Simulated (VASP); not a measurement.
Wanted: the native input for a VASP 6.6.1 run.

```yaml
Task: single point
Functional: PBEsol
Potentials_or_basis: VASP PAW PBE potentials, release 64 (Zr_sv, H)
Cutoff: 520 eV
k_mesh: 10 × 10 × 10
Occupations: fermi-dirac, width 0.05 eV
Spin: no spin polarisation
Dipole_correction: no
Further_INCAR_settings: ALGO = Normal; EDIFF = 1e-06; NBANDS = 14
```

The structure of ZrH2 lies in POSCAR:

```
ZrH2
1.0
    0.0000000000      2.4092250000      2.4092250000
    2.4092250000      0.0000000000      2.4092250000
    2.4092250000      2.4092250000      0.0000000000
Zr H
1 2
Direct
    0.0090770000     -0.0109420000     -0.0061940000
    0.2495050000      0.2550630000      0.2503180000
    0.7577470000      0.7495650000      0.7326900000
```

This cell differs from its parent crystal: atoms moved at random.

One way to write it, as run:

INCAR

```
PREC = Accurate ; ENCUT = 520
EDIFF = 1E-6 ; ISMEAR = -1
SIGMA = 0.05 ; LREAL = F
LASPH = T ; NELM = 100
ALGO = Normal ; ISIF = 2
LWAVE = F ; LCHARG = F
GGA = PS ; NBANDS = 14
```

KPOINTS

```
Automatic mesh
0
Gamma
  10 10 10
```

Potentials or basis: VASP PAW PBE potentials, release 64 (Zr_sv, H).

The run is started by

```console
$ cat potpaw_PBE.64/Zr_sv/POTCAR potpaw_PBE.64/H/POTCAR > POTCAR
$ mpirun -np 1 vasp_std > vasp.out
```

Results of the run:

- Pressure: -4.5 GPa
- Largest force: 0.298 eV/Å
- Band gap on the k mesh: zero (band 7 reaches 8.71 eV, above the bottom of band 8 at 7.94 eV)

Caveat: the cell differs from its parent crystal (atoms moved at random); the PAW data sets were made with another functional, which shifts forces and pressure a little.

It took 5.3 min on 1 thread of AMD EPYC 7R13 (shared host), peak memory 0.29 GiB.
